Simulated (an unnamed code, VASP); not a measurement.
## One calculation of Ge2Sb2Te5, two programs

```xyz
9
Lattice="4.1366 0.0000 0.0000 -2.0683 3.5824 0.0000 0.0000 0.0000 19.2175" Properties=species:S:1:pos:R:3 pbc="T T T"
Ge    0.0000    0.0000    6.3701
Ge    0.0000    0.0000   12.8475
Sb    0.0000    2.3883    2.1553
Sb    2.0683    1.1941   17.0622
Te    0.0000    0.0000    0.0000
Te    0.0000    2.3883   15.2080
Te    2.0683    1.1941    4.0095
Te    0.0000    2.3883    7.8744
Te    2.0683    1.1941   11.3431
```

Alike in both runs: task single point; functional PBE; k mesh 12 × 12 × 2; occupations gaussian, width 0.03 eV; no spin polarisation.

|  | VASP | unnamed code |
| --- | --- | --- |
| version | VASP 6.6.1 | unnamed code |
| potentials or method | VASP PAW PBE potentials, release 64 (Ge_d, Sb, Te) | scalar-relativistic, plane waves, PAW |
| plane-wave cutoff (eV) | 520 | 420 |
| valence electrons in the cell | 68 | 138 |

The unnamed code gave:

| Item | Value |
| --- | --- |
| gap on the k mesh at the Fermi level (eV) | none |
| pressure (GPa) | 0.1 |
| traceless stress, the component that is largest in VASP (GPa) | -2.07 |
| rms of the force components (eV/Å) | 0.109 |

Q: What did VASP give for the same quantities?

A: gap on the k mesh at the Fermi level (eV): none; pressure (GPa): 0.1; traceless stress, the component that is largest in VASP (GPa): -2.06; rms of the force components (eV/Å): 0.102.

Atom by atom the forces differ by 0.009 eV/Å (rms over components). A gap of «none» marks a metal or a gap that the smearing closes. With one functional, cell and mesh, what is left measures potentials, basis and numerics. VASP's potentials hold 68 valence electrons a cell and the unnamed code's 138, so a difference there can come from the potentials and not from the codes.

Neither program's run includes spin-orbit coupling.

Time and hardware:

|  | VASP | unnamed code |
| --- | --- | --- |
| wall time | not given | 41 s |
| run on | 1 core | 2 threads |
| processor | virtual AMD Turin | Arm Neoverse N1 |
| launch command | `mpirun -np 1 vasp_std > vasp.out` | `dft run input.yaml --threads 2 --pin off --max-ram 4096MiB --backend cpu --events-out ev --progress --plain --runs-dir out` |

Each run was timed once on a host shared with other jobs, which can slow it. A run may also have computed things that aren't shown. The unnamed code was a development build. These times show the scale of the cost.
